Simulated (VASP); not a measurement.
# NaCl (Fm-3m) in VASP: notebook

The runs below take NaCl through single point, with PBEsol.

Program: VASP 6.6.1. These are calculated values, not measurements. Logs are shortened: lines on timing, memory, paths and dates and some standing lists are left out, and cuts for length are marked.

**1. The cell of the first run**

The structure is cubic, space group Fm-3m (No. 225). Conventional cell: a = 5.274 Å, b = 5.274 Å, c = 5.274 Å, α = 90.00°, β = 90.00°, γ = 90.00°. Na (site symmetry m-3m) has 6 Cl at 2.64 Å within 3.5 Å. Cl (site symmetry m-3m) has 6 Na at 2.64 Å within 3.5 Å.

**2. Single point, PBEsol**

The input, INCAR:

```
ALGO     = Normal         # electronic algorithm
EDIFF    = 1E-6           # SCF threshold, eV
ENCUT    = 500            # plane-wave cutoff, eV
GGA      = PS             # functional
GGA_COMPAT= F            
ISIF     = 2              # what is computed and relaxed
ISMEAR   = 0              # smearing method
LASPH    = T              # aspherical terms in the spheres
LCHARG   = T              # write CHGCAR
LELF     = T              # ELF
LREAL    = F              # projectors in reciprocal space
LVHAR    = T            
LWAVE    = F              # write WAVECAR
NBANDS   = 14             # bands
NELM     = 120            # most SCF steps
PREC     = Accurate       # precision mode
SIGMA    = 0.02           # smearing width, eV
```

The input, KPOINTS:

```
k-points
0
Gamma
  12 12 12
```

The input, POSCAR:

```
NaCl
1.0
    0.0000000000      2.6371914352      2.6371914352
    2.6371914352      0.0000000000      2.6371914352
    2.6371914352      2.6371914352      0.0000000000
Na Cl
1 1
Direct
    0.0000000000      0.0000000000      0.0000000000
    0.5000000000      0.5000000000      0.5000000000
```

Potentials or basis: VASP PAW PBE potentials, release 64 (Na_pv, Cl).

On the command line:

```sh
$ cat potpaw_PBE.64/Na_pv/POTCAR potpaw_PBE.64/Cl/POTCAR > POTCAR
$ mpirun -np 1 vasp_std > vasp.out
```

OUTCAR:

```text
EDIFF = 1E-6
   ENCUT = 500
   GGA = PS
   ISIF = 2
   ISMEAR = 0
   LASPH = T
   LREAL = F
   NELM = 120
   PREC = Accurate

 ion  position               nearest neighbor table
   1  0.000  0.000  0.000-   2 2.64   2 2.64   2 2.64   2 2.64   2 2.64   2 2.64
   2  0.500  0.500  0.500-   1 2.64   1 2.64   1 2.64   1 2.64   1 2.64   1 2.64

  LATTYP: Found a face centered cubic cell.
 ALAT       =     5.2743828704

  Lattice vectors:

 A1 = (   0.0000000000,   2.6371914352,   2.6371914352)
 A2 = (   2.6371914352,   0.0000000000,   2.6371914352)
 A3 = (   2.6371914352,   2.6371914352,   0.0000000000)

Analysis of symmetry for initial positions (statically):
=====================================================================
 Subroutine PRICEL returns:
 Original cell was already a primitive cell.

 Routine SETGRP: Setting up the symmetry group for a
 face centered cubic supercell.

 Subroutine GETGRP returns: Found 48 space group operations
 (whereof 48 operations were pure point group operations)
 out of a pool of 48 trial point group operations.

The static configuration has the point symmetry O_h .

Analysis of symmetry for dynamics (positions and initial velocities):
=====================================================================
 Subroutine PRICEL returns:
 Original cell was already a primitive cell.

 Routine SETGRP: Setting up the symmetry group for a
 face centered cubic supercell.

 Subroutine GETGRP returns: Found 48 space group operations
 (whereof 48 operations were pure point group operations)
 out of a pool of 48 trial point group operations.

The dynamic configuration has the point symmetry O_h .

 Subroutine INISYM returns: Found 48 space group operations
 (whereof 48 operations are pure point group operations),
 and found     1 'primitive' translations

----------------------------------------------------------------------------------------

                                     Primitive cell

  volume of cell :      36.6822

  direct lattice vectors                    reciprocal lattice vectors
     0.000000000  2.637191435  2.637191435    -0.189595641  0.189595641  0.189595641
     2.637191435  0.000000000  2.637191435     0.189595641 -0.189595641  0.189595641
     2.637191435  2.637191435  0.000000000     0.189595641  0.189595641 -0.189595641

  length of vectors
     3.729551894  3.729551894  3.729551894     0.328389283  0.328389283  0.328389283

  position of ions in fractional coordinates (direct lattice)
     0.000000000  0.000000000  0.000000000
     0.500000000  0.500000000  0.500000000

  ion indices of the primitive-cell ions
   primitive index   ion index
                 1           1
                 2           2

----------------------------------------------------------------------------------------

 KPOINTS: k-points

Automatic generation of k-mesh.
 Grid dimensions read from file:
 generate k-points for:   12   12   12

 Generating k-lattice:

  Cartesian coordinates                     Fractional coordinates (reciprocal lattice)
    -0.015799637  0.015799637  0.015799637     0.083333333  0.000000000  0.000000000
     0.015799637 -0.015799637  0.015799637     0.000000000  0.083333333  0.000000000
     0.015799637  0.015799637 -0.015799637     0.000000000  0.000000000  0.083333333

  Length of vectors
     0.027365774  0.027365774  0.027365774

  Shift w.r.t. Gamma in fractional coordinates (k-lattice)
     0.000000000  0.000000000  0.000000000

 Subroutine IBZKPT returns following result:
 ===========================================

 Found     72 irreducible k-points:

 Following reciprocal coordinates:
            Coordinates               Weight
  0.000000  0.000000  0.000000      1.000000
  0.083333  0.000000  0.000000      8.000000
  0.166667  0.000000  0.000000      8.000000
  0.250000  0.000000  0.000000      8.000000
  0.333333  0.000000  0.000000      8.000000
  0.416667  0.000000  0.000000      8.000000
[... 16 lines left out ...]
  0.500000  0.166667  0.000000     24.000000
 -0.416667  0.166667  0.000000     24.000000
 [... further k-points ...]
   k-points           NKPTS =     72   k-points in BZ     NKDIM =     72   number of bands    NBANDS=     14
   number of dos      NEDOS =    301   number of ions     NIONS =      2
   total plane-waves  NPLWV =  21952
   dimension x,y,z NGX =    28 NGY =   28 NGZ =   28
   dimension x,y,z NGXF=    56 NGYF=   56 NGZF=   56
   ions per type =               1   1
   NGX,Y,Z   is equivalent  to a cutoff of  12.48, 12.48, 12.48 a.u.
   NGXF,Y,Z  is equivalent  to a cutoff of  24.96, 24.96, 24.96 a.u.
 SYSTEM =  unknown system
   PREC   = accura    normal or accurate (medium, high low for compatibility)
   ISTART =      0    job   : 0-new  1-cont  2-samecut
   ICHARG =      2    charge: 1-file 2-atom 10-const
   ISPIN  =      1    spin polarized calculation?
   LNONCOLLINEAR =      F non collinear calculations
   LSORBIT =      F    spin-orbit coupling
   LASPH  =      T    aspherical Exc in radial PAW
   ENCUT  =  500.0 eV  36.75 Ry    6.06 a.u.   6.80  6.80  6.80*2*pi/ulx,y,z
   NELM   =    120;   NELMIN=  2; NELMDL= -5     # of ELM steps
   EDIFF  = 0.1E-05   stopping-criterion for ELM
   LREAL  =      F    real-space projection
   EDIFFG = 0.1E-04   stopping-criterion for IOM
   NSW    =      0    number of steps for IOM
   IBRION =     -1    ionic relax: 0-MD 1-quasi-New 2-CG
   NFREE  =      0    steps in history (QN), initial steepest desc. (CG)
   ISIF   =      2    stress and relaxation
   ISYM   =      2    0-nonsym 1-usesym 2-fastsym
   POTIM  = 0.5000    time-step for ionic-motion
   TEBEG  =    0.0;   TEEND  =   0.0 temperature during run
   PSTRESS=    0.0 pullay stress
   NELECT =      14.0000    total number of electrons
   NUPDOWN=      -1.0000    fix difference up-down
   EMIN   =  10.00;   EMAX   =-10.00  energy-range for DOS
   EFERMI =   0.00;   METHOD = LEGACY
   ISMEAR =     0;   SIGMA  =   0.02  broadening in eV -4-tet -1-fermi 0-gaus
   EFERMI_NEDOS =   21; number of points for ismear=-14 and -15
   IALGO  =     38    algorithm
   IMIX   =      4    mixing-type and parameters
     AMIX     =   0.40;   BMIX     =  1.00
     AMIX_MAG =   1.60;   BMIX_MAG =  1.00
  volume/ion in A,a.u.               =      18.34       123.77
  Fermi-wavevector in a.u.,A,eV,Ry     =   1.187497  2.244044 19.186244  1.410149
  Thomas-Fermi vector in A             =   2.323647
   LORBIT       =      0    0 simple, 1 ext, 2 COOP (PROOUT), +10 PAW based schemes
   GGA     = PS    functional components
   LHFCALC =     F    Hartree Fock is set to
   AEXX    =    0.0000 exact exchange contribution
   IVDW    =     0    specifies the selected vdW correction
   LEPSILON=     F    determine dielectric tensor
   LRPA    =     F    only Hartree local field effects (RPA)
 non-spin polarized calculation
 Gauss-broadening in eV      SIGMA  =   0.02
  energy-cutoff  :      500.00
  volume of cell :       36.68
 maximum number of plane-waves:       950
   NGX = 13   NGY = 13   NGZ = 13

 number of electron      13.9999995 magnetization

 Free energy of the ion-electron system (eV)
  ---------------------------------------------------
  ext. energy  EPLUGINS =         0.00000000
  ---------------------------------------------------
  free energy    TOTEN  =        -6.85682135 eV

  energy without entropy =       -6.85682135  energy(sigma->0) =       -6.85682135

 E-fermi :   0.6902     XC(G=0):  -9.2518

 val. band max:        0.5536243139   @ k =   0.0000   0.0000   0.0000
 cond. band min:       6.3436799016   @ k =   0.0000   0.0000   0.0000
 fundamental gap:      5.7900555878
 Fermi energy:         0.6901923914

 k-point     1 :       0.0000    0.0000    0.0000
  band No.  band energies     occupation
      1     -19.8151      2.00000
      2     -19.8151      2.00000
      3     -19.8151      2.00000
      4     -12.6540      2.00000
      5       0.5536      2.00000
      6       0.5536      2.00000
      7       0.5536      2.00000
      8       6.3437      0.00000
      9      11.6751      0.00000
     10      11.6751      0.00000
     11      11.6751      0.00000
     12      14.1878      0.00000
     13      14.1878      0.00000
     14      15.8800      0.00000

 k-point     2 :       0.0833    0.0000    0.0000
  band No.  band energies     occupation
      1     -19.8206      2.00000
      2     -19.8154      2.00000
      3     -19.8154      2.00000
      4     -12.6154      2.00000
      5       0.3075      2.00000
      6       0.5240      2.00000
      7       0.5240      2.00000
      8       6.6263      0.00000
      9      11.3832      0.00000
     10      11.7959      0.00000
     11      11.7959      0.00000
     12      14.0775      0.00000
     13      14.0775      0.00000
     14      16.4751      0.00000

 k-point     3 :       0.1667    0.0000    0.0000
  band No.  band energies     occupation
      1     -19.8353      2.00000
      2     -19.8162      2.00000
      3     -19.8162      2.00000
      4     -12.5078      2.00000
      5      -0.2831      2.00000
      6       0.4448      2.00000
      7       0.4448      2.00000
      8       7.2713      0.00000
      9      10.9360      0.00000
     10      12.0615      0.00000
     11      12.0615      0.00000
     12      13.9540      0.00000
     13      13.9540      0.00000
     14      17.5655      0.00000
[... 324 lines left out ...]
 k-point    23 :       0.5000    0.1667    0.0000
  band No.  band energies     occupation
      1     -19.8818      2.00000
      2     -19.8282      2.00000
      3     -19.8234      2.00000
      4     -12.0177      2.00000
      5      -1.8617      2.00000
      6      -0.2810      2.00000
      7       0.0293      2.00000
      8       8.6796      0.00000
      9      11.0493      0.00000
     10      11.7099      0.00000
     11      12.5687      0.00000
     12      16.2133      0.00000
     13      17.5844      0.00000
     14      18.7358      0.00000

 k-point    24 :      -0.4167    0.1667    0.0000
  band No.  band energies     occupation
      1     -19.8831      2.00000
      2     -19.8303      2.00000
      3     -19.8218      2.00000
      4     -12.0035      2.00000
      5      -1.8898      2.00000
      6      -0.3586      2.00000
      7       0.0642      2.00000
      8       8.7391      0.00000
      9      11.0181      0.00000
     10      12.0261      0.00000
     11      12.4781      0.00000
     12      16.3245      0.00000
     13      16.7981      0.00000
     14      18.5868      0.00000

 [... further k-points ...]

------------------------ aborting loop because EDIFF is reached ----------------------------------------

  FORCE on cell =-STRESS in cart. coord.  units (eV):
  Direction    XX          YY          ZZ          XY          YZ          ZX
  --------------------------------------------------------------------------------------
  -------------------------------------------------------------------------------------
  Total        1.6558280      1.6558280      1.6558280      0.0000000     -0.0000000      0.0000000
  in kB       72.3220664     72.3220664     72.3220664      0.0000000     -0.0000000      0.0000000
  external PRESSURE =      72.3220664 kB  Pullay stress =       0.0000000 kB

 VOLUME and BASIS-vectors are now :
 -----------------------------------------------------------------------------
  energy-cutoff  :      500.00
  volume of cell :       36.68
      direct lattice vectors                 reciprocal lattice vectors
     0.000000000  2.637191435  2.637191435    -0.189595641  0.189595641  0.189595641
     2.637191435  0.000000000  2.637191435     0.189595641 -0.189595641  0.189595641
     2.637191435  2.637191435  0.000000000     0.189595641  0.189595641 -0.189595641

 POSITION                                       TOTAL-FORCE (eV/Angst)
 -----------------------------------------------------------------------------------
      0.00000      0.00000      0.00000        -0.000000      0.000000     -0.000000
      2.63719      2.63719      2.63719         0.000000     -0.000000      0.000000
 -----------------------------------------------------------------------------------
    total drift:                                0.000000      0.000000      0.000000

  FREE ENERGIE OF THE ION-ELECTRON SYSTEM (eV)
  ---------------------------------------------------
  free  energy   TOTEN  =        -6.8568213452 eV

  energy  without entropy=       -6.8568213452  energy(sigma->0) =       -6.85682135
```

Wall time 21 s (1 thread of Intel Xeon (Emerald Rapids), shared host); peak memory 0.17 GiB.

Results:

```
Free energy            : -6.8568 eV
Pressure               : 7.2 GPa
Band gap on the k mesh : 5.79 eV
```

Caveat: the cell stands under pressure; the PAW data sets were made with another functional, which shifts forces and pressure a little.

**3. Single point, PBEsol**

This run uses another cell than the first one, of 12.25 Å³/atom.

The input, INCAR:

```
PREC = Accurate ; ENCUT = 500
EDIFF = 1E-6 ; ISMEAR = 0
SIGMA = 0.02 ; LREAL = False
LASPH = True ; NELM = 120
ALGO = Normal ; ISIF = 2
LWAVE = False ; LCHARG = False
GGA = PS ; NBANDS = 14
GGA_COMPAT = False
```

The input, KPOINTS:

```
regular mesh
0
Gamma
  12 12 12
```

The input, POSCAR:

```
NaCl
1.0
    0.0000000000      2.3051570832      2.3051570832
    2.3051570832      0.0000000000      2.3051570832
    2.3051570832      2.3051570832      0.0000000000
Na Cl
1 1
Direct
    0.0000000000      0.0000000000      0.0000000000
    0.5000000000      0.5000000000      0.5000000000
```

Potentials or basis: VASP PAW PBE potentials, release 64 (Na_pv, Cl).

On the command line:

```sh
$ cat potpaw_PBE.64/Na_pv/POTCAR potpaw_PBE.64/Cl/POTCAR > POTCAR
$ mpirun -np 1 vasp_std > vasp.out
```

OUTCAR:

```text
PREC = Accurate
   ENCUT = 500
   EDIFF = 1E-6
   ISMEAR = 0
   LREAL = False
   LASPH = True
   NELM = 120
   ISIF = 2
   GGA = PS

 ion  position               nearest neighbor table
   1  0.000  0.000  0.000-   2 2.31   2 2.31   2 2.31   2 2.31   2 2.31   2 2.31
   2  0.500  0.500  0.500-   1 2.31   1 2.31   1 2.31   1 2.31   1 2.31   1 2.31

  LATTYP: Found a face centered cubic cell.
 ALAT       =     4.6103141664

  Lattice vectors:

 A1 = (   0.0000000000,   2.3051570832,   2.3051570832)
 A2 = (   2.3051570832,   0.0000000000,   2.3051570832)
 A3 = (   2.3051570832,   2.3051570832,   0.0000000000)

Analysis of symmetry for initial positions (statically):
=====================================================================
 Subroutine PRICEL returns:
 Original cell was already a primitive cell.

 Routine SETGRP: Setting up the symmetry group for a
 face centered cubic supercell.

 Subroutine GETGRP returns: Found 48 space group operations
 (whereof 48 operations were pure point group operations)
 out of a pool of 48 trial point group operations.

The static configuration has the point symmetry O_h .

Analysis of symmetry for dynamics (positions and initial velocities):
[... 177 lines left out ...]
     10      15.3900      0.00000
     11      15.3900      0.00000
     12      18.6877      0.00000
     13      18.6877      0.00000
     14      21.0121      0.00000
[... 377 lines left out ...]
      1     -16.3461      2.00000
      2     -16.0453      2.00000
      3     -16.0018      2.00000
      4      -8.7029      2.00000
      5       0.2331      2.00000
      6       2.7985      2.00000
      7       3.5459      2.00000
      8      13.3732      0.00000
      9      15.6696      0.00000
     10      17.4037      0.00000
     11      18.8979      0.00000
     12      21.8623      0.00000
     13      23.9373      0.00000
     14      25.8376      0.00000

 [... further k-points ...]

------------------------ aborting loop because EDIFF is reached ----------------------------------------

  FORCE on cell =-STRESS in cart. coord.  units (eV):
  Direction    XX          YY          ZZ          XY          YZ          ZX
  --------------------------------------------------------------------------------------
  -------------------------------------------------------------------------------------
  Total        9.2937597      9.2937597      9.2937597      0.0000000      0.0000000     -0.0000000
  in kB      607.8136509    607.8136509    607.8136509      0.0000000      0.0000000     -0.0000000
  external PRESSURE =     607.8136509 kB  Pullay stress =       0.0000000 kB

 VOLUME and BASIS-vectors are now :
 -----------------------------------------------------------------------------
  energy-cutoff  :      500.00
  volume of cell :       24.50
      direct lattice vectors                 reciprocal lattice vectors
     0.000000000  2.305157083  2.305157083    -0.216904958  0.216904958  0.216904958
     2.305157083  0.000000000  2.305157083     0.216904958 -0.216904958  0.216904958
     2.305157083  2.305157083  0.000000000     0.216904958  0.216904958 -0.216904958

 POSITION                                       TOTAL-FORCE (eV/Angst)
 -----------------------------------------------------------------------------------
      0.00000      0.00000      0.00000         0.000000     -0.000000      0.000000
      2.30516      2.30516      2.30516        -0.000000      0.000000     -0.000000
 -----------------------------------------------------------------------------------
    total drift:                                0.000000     -0.000000     -0.000000

  FREE ENERGIE OF THE ION-ELECTRON SYSTEM (eV)
  ---------------------------------------------------
  free  energy   TOTEN  =        -4.8690323647 eV

  energy  without entropy=       -4.8690323647  energy(sigma->0) =       -4.86903236
```

OSZICAR:

```text
N       E                     dE             d eps       ncg     rms          rms(c)
DAV:   1     0.103500903061E+03    0.10350E+03   -0.71286E+03  2066   0.115E+03
DAV:   2     0.606746495676E+00   -0.10289E+03   -0.95562E+02  2220   0.314E+02
DAV:   3    -0.504028558982E+01   -0.56470E+01   -0.56227E+01  2586   0.658E+01
DAV:   4    -0.510350314081E+01   -0.63218E-01   -0.63200E-01  2334   0.723E+00
DAV:   5    -0.510444067260E+01   -0.93753E-03   -0.93751E-03  2544   0.912E-01    0.361E+00
DAV:   6    -0.490308887467E+01    0.20135E+00   -0.22604E-01  2898   0.558E+00    0.250E+00
DAV:   7    -0.486958164043E+01    0.33507E-01   -0.90364E-02  2622   0.307E+00    0.142E+00
DAV:   8    -0.486911491780E+01    0.46672E-03   -0.61875E-03  2244   0.902E-01    0.262E-01
DAV:   9    -0.486902735521E+01    0.87563E-04   -0.17703E-04  2544   0.243E-01    0.353E-02
DAV:  10    -0.486903171912E+01   -0.43639E-05   -0.23386E-05  2466   0.111E-01    0.145E-02
DAV:  11    -0.486903236474E+01   -0.64562E-06   -0.45357E-06  2472   0.233E-02
   1 F= -.48690324E+01 E0= -.48690324E+01  d E =-.199526E-23
```

It took 11 s on 1 thread of Intel Xeon 8481C, shared host; peak memory 0.15 GiB.

Results:

| Quantity | Value |
| --- | --- |
| Free energy | -4.8690 eV |
| Pressure | 60.8 GPa |
| Band gap on the k mesh | 6.22 eV (least direct gap 7.70 eV) |

Caveat: the cell stands under pressure; the PAW data sets were made with another functional, which shifts forces and pressure a little. A k mesh can miss the band edges.

(Continued in part 2 of 2.)
